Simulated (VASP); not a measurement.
# Se: single point with r2SCAN

The system is Se.

```
CELL_PARAMETERS angstrom
0.00000 3.14505 3.14505
3.14505 0.00000 3.14505
3.14505 3.14505 0.00000
ATOMIC_POSITIONS crystal
Se 0.12500 0.12500 0.12500
Se 0.87500 0.87500 0.87500
```

This isn't the form of Se at room conditions, which is trigonal, of chains.

```yaml
Program: VASP 6.6.1
Task: single point
Functional: r2SCAN
Potentials_or_basis: VASP PAW PBE potentials, release 64 (Se)
Cutoff: 520 eV
k_mesh: 9 × 9 × 9
Occupations: fermi-dirac, width 0.1 eV
Spin: no spin polarisation
Dipole_correction: no
Further_INCAR_settings: ALGO = Normal; EDIFF = 1e-06; NBANDS = 13
```

- Pressure: 0.0 GPa
- Band gap on the k mesh: zero (bands 6 and 7 overlap by 1.11 eV)

Levels at points of the mesh, in eV from the Fermi level:
| k point | band 4 | band 5 | band 6 | band 7 | band 8 | band 9 |
| --- | --- | --- | --- | --- | --- | --- |
| (0.00, 0.00, 0.00) | -3.67 | -3.67 | -0.82 | -0.82 | -0.82 | 4.74 |

It took 41 s on 1 thread of Intel(R) Xeon(R) 6975P-C (Granite Rapids), on a shared host, peak memory 0.21 GiB.

Caveat: the PAW data sets were made with another functional, which shifts forces and pressure a little.
